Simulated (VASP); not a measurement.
# GaAs (Fm-3m) in VASP: further runs

GaAs is run at these levels: PBE; tasks: single point.

Everything below comes from runs of VASP 6.6.1. Logs are shortened: lines on timing, memory, paths and dates and some standing lists are left out, and cuts for length are marked.

**1. The cell of the first run**

It takes space group Fm-3m (No. 225, cubic). The conventional cell has a = 5.253 Å, b = 5.253 Å, c = 5.253 Å, α = 90.00°, β = 90.00°, γ = 90.00°. Ga (site symmetry m-3m) has 6 As at 2.63 Å within 3.5 Å. Within 3.5 Å of As (site symmetry m-3m) lie 6 Ga at 2.63 Å.

**2. Single point, PBE (Al replaced by Ga, lengths x 1.003, strained)**

INCAR reads:

```
  PREC = Accurate
  ENCUT = 500
  EDIFF = 1E-6
  ISMEAR = 0
  SIGMA = 0.1
  LREAL = F
  LASPH = T
  NELM = 120
  ALGO = Normal
  ISIF = 2
  LWAVE = F
  LCHARG = F
  GGA = PE
  NBANDS = 16
  GGA_COMPAT = F
```

KPOINTS reads:

```
Automatic mesh
0
Gamma
  6 6 6
```

POSCAR reads:

```
GaAs
1.0
    0.0000000000      2.6262695530      2.6262695530
    2.6262695530      0.0000000000      2.6262695530
    2.6262695530      2.6262695530      0.0000000000
Ga As
1 1
Direct
    0.5000000000      0.5000000000      0.5000000000
    0.0000000000      0.0000000000      0.0000000000
```

Potentials or basis: VASP PAW PBE potentials, release 64 (Ga_d, As).

On the command line:

```sh
$ cat potpaw_PBE.64/Ga_d/POTCAR potpaw_PBE.64/As/POTCAR > POTCAR
$ mpirun -np 1 vasp_std > vasp.out
```

OUTCAR:

```text
PREC = Accurate
   ENCUT = 500
   EDIFF = 1E-6
   ISMEAR = 0
   LREAL = F
   LASPH = T
   NELM = 120
   ISIF = 2
   GGA = PE

 ion  position               nearest neighbor table
   1  0.500  0.500  0.500-   2 2.63   2 2.63   2 2.63   2 2.63   2 2.63   2 2.63
   2  0.000  0.000  0.000-   1 2.63   1 2.63   1 2.63   1 2.63   1 2.63   1 2.63

  LATTYP: Found a face centered cubic cell.
 ALAT       =     5.2525391060

  Lattice vectors:

 A1 = (   0.0000000000,   2.6262695530,   2.6262695530)
 A2 = (   2.6262695530,   0.0000000000,   2.6262695530)
 A3 = (   2.6262695530,   2.6262695530,   0.0000000000)

Analysis of symmetry for initial positions (statically):
=====================================================================
 Subroutine PRICEL returns:
 Original cell was already a primitive cell.

 Routine SETGRP: Setting up the symmetry group for a
 face centered cubic supercell.

 Subroutine GETGRP returns: Found 48 space group operations
 (whereof 48 operations were pure point group operations)
 out of a pool of 48 trial point group operations.

The static configuration has the point symmetry O_h .

Analysis of symmetry for dynamics (positions and initial velocities):
=====================================================================
 Subroutine PRICEL returns:
 Original cell was already a primitive cell.

 Routine SETGRP: Setting up the symmetry group for a
 face centered cubic supercell.

 Subroutine GETGRP returns: Found 48 space group operations
 (whereof 48 operations were pure point group operations)
 out of a pool of 48 trial point group operations.

The dynamic configuration has the point symmetry O_h .

 Subroutine INISYM returns: Found 48 space group operations
 (whereof 48 operations are pure point group operations),
 and found     1 'primitive' translations

----------------------------------------------------------------------------------------

                                     Primitive cell

  volume of cell :      36.2283

  direct lattice vectors                    reciprocal lattice vectors
     0.000000000  2.626269553  2.626269553    -0.190384113  0.190384113  0.190384113
     2.626269553  0.000000000  2.626269553     0.190384113 -0.190384113  0.190384113
     2.626269553  2.626269553  0.000000000     0.190384113  0.190384113 -0.190384113

  length of vectors
     3.714106020  3.714106020  3.714106020     0.329754957  0.329754957  0.329754957

  position of ions in fractional coordinates (direct lattice)
     0.500000000  0.500000000  0.500000000
     0.000000000  0.000000000  0.000000000

  ion indices of the primitive-cell ions
   primitive index   ion index
                 1           1
                 2           2

----------------------------------------------------------------------------------------

 KPOINTS: Automatic mesh

Automatic generation of k-mesh.
 Grid dimensions read from file:
 generate k-points for:    6    6    6

 Generating k-lattice:

  Cartesian coordinates                     Fractional coordinates (reciprocal lattice)
    -0.031730686  0.031730686  0.031730686     0.166666667  0.000000000  0.000000000
     0.031730686 -0.031730686  0.031730686     0.000000000  0.166666667  0.000000000
     0.031730686  0.031730686 -0.031730686     0.000000000  0.000000000  0.166666667

  Length of vectors
     0.054959160  0.054959160  0.054959160

  Shift w.r.t. Gamma in fractional coordinates (k-lattice)
     0.000000000  0.000000000  0.000000000

 Subroutine IBZKPT returns following result:
 ===========================================

 Found     16 irreducible k-points:

 Following reciprocal coordinates:
            Coordinates               Weight
  0.000000  0.000000  0.000000      1.000000
  0.166667  0.000000  0.000000      8.000000
  0.333333  0.000000  0.000000      8.000000
  0.500000  0.000000  0.000000      4.000000
  0.166667  0.166667  0.000000      6.000000
  0.333333  0.166667  0.000000     24.000000
[... 8 lines left out ...]
 -0.333333  0.333333  0.166667     24.000000
 -0.333333  0.500000  0.166667     12.000000
   k-points           NKPTS =     16   k-points in BZ     NKDIM =     16   number of bands    NBANDS=     16
   number of dos      NEDOS =    301   number of ions     NIONS =      2
   total plane-waves  NPLWV =  21952
   dimension x,y,z NGX =    28 NGY =   28 NGZ =   28
   dimension x,y,z NGXF=    56 NGYF=   56 NGZF=   56
   ions per type =               1   1
   NGX,Y,Z   is equivalent  to a cutoff of  12.53, 12.53, 12.53 a.u.
   NGXF,Y,Z  is equivalent  to a cutoff of  25.07, 25.07, 25.07 a.u.
 SYSTEM =  unknown system
   PREC   = accura    normal or accurate (medium, high low for compatibility)
   ISTART =      0    job   : 0-new  1-cont  2-samecut
   ICHARG =      2    charge: 1-file 2-atom 10-const
   ISPIN  =      1    spin polarized calculation?
   LNONCOLLINEAR =      F non collinear calculations
   LSORBIT =      F    spin-orbit coupling
   LASPH  =      T    aspherical Exc in radial PAW
   ENCUT  =  500.0 eV  36.75 Ry    6.06 a.u.   6.77  6.77  6.77*2*pi/ulx,y,z
   NELM   =    120;   NELMIN=  2; NELMDL= -5     # of ELM steps
   EDIFF  = 0.1E-05   stopping-criterion for ELM
   LREAL  =      F    real-space projection
   EDIFFG = 0.1E-04   stopping-criterion for IOM
   NSW    =      0    number of steps for IOM
   IBRION =     -1    ionic relax: 0-MD 1-quasi-New 2-CG
   NFREE  =      0    steps in history (QN), initial steepest desc. (CG)
   ISIF   =      2    stress and relaxation
   ISYM   =      2    0-nonsym 1-usesym 2-fastsym
   POTIM  = 0.5000    time-step for ionic-motion
   TEBEG  =    0.0;   TEEND  =   0.0 temperature during run
   PSTRESS=    0.0 pullay stress
   NELECT =      18.0000    total number of electrons
   NUPDOWN=      -1.0000    fix difference up-down
   EMIN   =  10.00;   EMAX   =-10.00  energy-range for DOS
   EFERMI =   0.00;   METHOD = LEGACY
   ISMEAR =     0;   SIGMA  =   0.10  broadening in eV -4-tet -1-fermi 0-gaus
   EFERMI_NEDOS =   21; number of points for ismear=-14 and -15
   IALGO  =     38    algorithm
   IMIX   =      4    mixing-type and parameters
     AMIX     =   0.40;   BMIX     =  1.00
     AMIX_MAG =   1.60;   BMIX_MAG =  1.00
  volume/ion in A,a.u.               =      18.11       122.24
  Fermi-wavevector in a.u.,A,eV,Ry     =   1.296631  2.450277 22.874818  1.681252
  Thomas-Fermi vector in A             =   2.428075
   LORBIT       =      0    0 simple, 1 ext, 2 COOP (PROOUT), +10 PAW based schemes
   GGA     = PE    functional components
   LHFCALC =     F    Hartree Fock is set to
   AEXX    =    0.0000 exact exchange contribution
   IVDW    =     0    specifies the selected vdW correction
   LEPSILON=     F    determine dielectric tensor
   LRPA    =     F    only Hartree local field effects (RPA)
 non-spin polarized calculation
 Gauss-broadening in eV      SIGMA  =   0.10
  energy-cutoff  :      500.00
  volume of cell :       36.23
 maximum number of plane-waves:       941
   NGX = 13   NGY = 13   NGZ = 13

 number of electron      18.0000006 magnetization

 Free energy of the ion-electron system (eV)
  ---------------------------------------------------
  ext. energy  EPLUGINS =         0.00000000
  ---------------------------------------------------
  free energy    TOTEN  =        -7.57483275 eV

  energy without entropy =       -7.56685741  energy(sigma->0) =       -7.57084508

 E-fermi :   6.1657     XC(G=0): -10.9667

 val. band max:        6.1131277636   @ k =   0.0000   0.0000   0.0000
 cond. band min:       6.1844888485   @ k =   0.3333   0.0000   0.0000
 fundamental gap:      0.0713610849
 Fermi energy:         6.1657023402

 k-point     1 :       0.0000    0.0000    0.0000
  band No.  band energies     occupation
      1      -8.8704      2.00000
      2      -8.8704      2.00000
      3      -8.8484      2.00000
      4      -8.8484      2.00000
      5      -8.8484      2.00000
      6      -7.6416      2.00000
[... 8 lines left out ...]
     15      14.0516      0.00000
     16      14.0516      0.00000

 k-point     2 :       0.1667    0.0000    0.0000
  band No.  band energies     occupation
      1      -8.8793      2.00000
      2      -8.8793      2.00000
      3      -8.8503      2.00000
      4      -8.8398      2.00000
      5      -8.8398      2.00000
      6      -7.2415      2.00000
[... 8 lines left out ...]
     15      14.3679      0.00000
     16      14.3679      0.00000

 k-point     3 :       0.3333    0.0000    0.0000
  band No.  band energies     occupation
      1      -8.8999      2.00000
      2      -8.8999      2.00000
      3      -8.8568      2.00000
      4      -8.8200      2.00000
      5      -8.8200      2.00000
      6      -6.1168      2.00000
[... 8 lines left out ...]
     15      16.7555      0.00000
     16      16.7555      0.00000

 k-point     4 :       0.5000    0.0000    0.0000
  band No.  band energies     occupation
      1      -8.9105      2.00000
      2      -8.9105      2.00000
      3      -8.8606      2.00000
      4      -8.8098      2.00000
      5      -8.8098      2.00000
      6      -5.0762      2.00000
[... 8 lines left out ...]
     15      19.8183      0.00000
     16      19.8183      0.00000

 k-point     5 :       0.1667    0.1667    0.0000
  band No.  band energies     occupation
      1      -8.9091      2.00000
      2      -8.8645      2.00000
      3      -8.8556      2.00000
      4      -8.8358      2.00000
      5      -8.8358      2.00000
      6      -7.0935      2.00000
[... 8 lines left out ...]
     15      16.1013      0.00000
     16      16.1013      0.00000

 k-point     6 :       0.3333    0.1667    0.0000
  band No.  band energies     occupation
      1      -8.9465      2.00000
      2      -8.8737      2.00000
      3      -8.8575      2.00000
      4      -8.8261      2.00000
      5      -8.8171      2.00000
      6      -6.1806      2.00000
[... 8 lines left out ...]
     15      17.8773      0.00000
     16      18.0898      0.00000

 k-point     7 :       0.5000    0.1667    0.0000
  band No.  band energies     occupation
      1      -8.9548      2.00000
      2      -8.8938      2.00000
      3      -8.8531      2.00000
      4      -8.8214      2.00000
      5      -8.8066      2.00000
      6      -4.9132      2.00000
[... 8 lines left out ...]
     15      19.5907      0.00000
     16      19.9333      0.00000

 k-point     8 :      -0.3333    0.1667    0.0000
  band No.  band energies     occupation
      1      -8.9314      2.00000
      2      -8.9032      2.00000
      3      -8.8491      2.00000
      4      -8.8228      2.00000
      5      -8.8162      2.00000
      6      -5.3130      2.00000
[... 8 lines left out ...]
     15      16.5016      0.00000
     16      19.1884      0.00000

 k-point     9 :      -0.1667    0.1667    0.0000
  band No.  band energies     occupation
      1      -8.8956      2.00000
      2      -8.8951      2.00000
      3      -8.8499      2.00000
      4      -8.8330      2.00000
      5      -8.8296      2.00000
      6      -6.5804      2.00000
[... 8 lines left out ...]
     15      15.4822      0.00000
     16      17.9851      0.00000

 k-point    10 :       0.3333    0.3333    0.0000
  band No.  band energies     occupation
      1      -9.0244      2.00000
      2      -8.8700      2.00000
      3      -8.8528      2.00000
      4      -8.8077      2.00000
      5      -8.8077      2.00000
      6      -5.5054      2.00000
[... 8 lines left out ...]
     15      18.6892      0.00000
     16      20.6282      0.00000

 k-point    11 :       0.5000    0.3333    0.0000
  band No.  band energies     occupation
      1      -9.0462      2.00000
      2      -8.8667      2.00000
      3      -8.8616      2.00000
      4      -8.8054      2.00000
      5      -8.7982      2.00000
      6      -4.4257      2.00000
[... 8 lines left out ...]
     15      20.6709      0.00000
     16      20.8096      0.00000

 k-point    12 :      -0.3333    0.3333    0.0000
  band No.  band energies     occupation
      1      -9.0014      2.00000
      2      -8.8846      2.00000
      3      -8.8473      2.00000
      4      -8.8231      2.00000
      5      -8.8049      2.00000
      6      -4.2500      2.00000
[... 8 lines left out ...]
     15      17.7532      0.00000
     16      18.8326      0.00000

 k-point    13 :       0.5000    0.5000    0.0000
  band No.  band energies     occupation
      1      -9.0900      2.00000
      2      -8.8773      2.00000
      3      -8.8469      2.00000
      4      -8.7921      2.00000
      5      -8.7921      2.00000
      6      -4.0415      2.00000
[... 8 lines left out ...]
     15      20.0772      0.00000
     16      22.6051      0.00000

 k-point    14 :       0.5000    0.3333    0.1667
  band No.  band energies     occupation
      1      -8.9877      2.00000
      2      -8.8793      2.00000
      3      -8.8546      2.00000
      4      -8.8199      2.00000
      5      -8.8081      2.00000
      6      -5.1168      2.00000
[... 8 lines left out ...]
     15      19.2044      0.00000
     16      19.2197      0.00000

 k-point    15 :      -0.3333    0.3333    0.1667
  band No.  band energies     occupation
      1      -9.0004      2.00000
      2      -8.8871      2.00000
      3      -8.8411      2.00000
      4      -8.8330      2.00000
      5      -8.7997      2.00000
      6      -4.2425      2.00000
[... 8 lines left out ...]
     15      16.6622      0.00000
     16      21.4424      0.00000

 k-point    16 :      -0.3333    0.5000    0.1667
  band No.  band energies     occupation
      1      -9.0467      2.00000
      2      -8.8695      2.00000
      3      -8.8586      2.00000
      4      -8.8162      2.00000
      5      -8.7921      2.00000
      6      -3.9173      2.00000
[... 8 lines left out ...]
     15      19.1747      0.00000
     16      22.3459      0.00000

------------------------ aborting loop because EDIFF is reached ----------------------------------------

  FORCE on cell =-STRESS in cart. coord.  units (eV):
  Direction    XX          YY          ZZ          XY          YZ          ZX
  --------------------------------------------------------------------------------------
  -------------------------------------------------------------------------------------
  Total        1.4955936      1.4955936      1.4955936     -0.0000000      0.0000000     -0.0000000
  in kB       66.1418436     66.1418436     66.1418436     -0.0000000      0.0000000     -0.0000000
  external PRESSURE =      66.1418436 kB  Pullay stress =       0.0000000 kB

 VOLUME and BASIS-vectors are now :
 -----------------------------------------------------------------------------
  energy-cutoff  :      500.00
  volume of cell :       36.23
      direct lattice vectors                 reciprocal lattice vectors
     0.000000000  2.626269553  2.626269553    -0.190384113  0.190384113  0.190384113
     2.626269553  0.000000000  2.626269553     0.190384113 -0.190384113  0.190384113
     2.626269553  2.626269553  0.000000000     0.190384113  0.190384113 -0.190384113

 POSITION                                       TOTAL-FORCE (eV/Angst)
 -----------------------------------------------------------------------------------
      2.62627      2.62627      2.62627         0.000000     -0.000000      0.000000
      0.00000      0.00000      0.00000        -0.000000      0.000000     -0.000000
 -----------------------------------------------------------------------------------
    total drift:                                0.000000      0.000000      0.000000

  FREE ENERGIE OF THE ION-ELECTRON SYSTEM (eV)
  ---------------------------------------------------
  free  energy   TOTEN  =        -7.5748327471 eV

  energy  without entropy=       -7.5668574068  energy(sigma->0) =       -7.57084508
```

Wall time 10 s (1 thread of Intel Xeon Platinum 8259CL at 2.50GHz (Skylake/Cascade Lake), shared host); peak memory 0.15 GiB.

What came out:

* Free energy: -7.5748 eV
* Pressure: 6.6 GPa
* Band gap on the k mesh: zero (bands 9 and 10 overlap by 3.48 eV)

Caveat: the cell differs from its parent crystal (Al replaced by Ga, lengths x 1.003, strained); the cell stands under pressure.

**3. Single point, PBE (Al replaced by Ga, lengths x 1.003, strained)**

INCAR reads:

```
ALGO = Normal
EDIFF = 1E-6
ENCUT = 500
GGA = PE
GGA_COMPAT = F
ISIF = 2
ISMEAR = 0
LASPH = T
LCHARG = F
LREAL = F
LWAVE = F
NBANDS = 16
NELM = 120
PREC = Accurate
SIGMA = 0.1
```

KPOINTS reads:

```
k-points
0
Gamma
  14 14 14
```

POSCAR is that of step 2.

Potentials or basis: VASP PAW PBE potentials, release 64 (Ga_d, As).

On the command line:

```sh
$ cat potpaw_PBE.64/Ga_d/POTCAR potpaw_PBE.64/As/POTCAR > POTCAR
$ mpirun -np 1 vasp_std > vasp.out
```

Wall time 48 s (1 thread of Intel Xeon Platinum 8259CL at 2.50GHz (Skylake/Cascade Lake), shared host); peak memory 0.2 GiB.

The run converged. Its results:

| Property | Result |
| --- | --- |
| Free energy | -7.5646 eV |
| Pressure | 6.9 GPa |
| Band gap on the k mesh | zero (bands 9 and 10 overlap by 3.43 eV) |

Levels at points of the mesh, in eV from the Fermi level:
```
           k point  band 5  band 6  band 7  band 8  band 9  band 10  band 11  band 12  band 13  band 14
(0.00, 0.00, 0.00)  -14.86  -13.72    0.04    0.04    0.04     0.58     7.34     7.34     7.34     8.00
(0.50, 0.00, 0.00)  -14.82  -11.16   -8.05    0.25    0.25     2.82     2.96     2.96     4.66    12.81
(0.50, 0.50, 0.00)  -14.80  -10.12   -5.99   -3.56   -2.79    -2.79     3.42    10.73    10.73    12.88
```

Caveat: the cell differs from its parent crystal (Al replaced by Ga, lengths x 1.003, strained); the cell stands under pressure.

The gap in the log of VASP goes by the Fermi energy; the results here count the filled bands.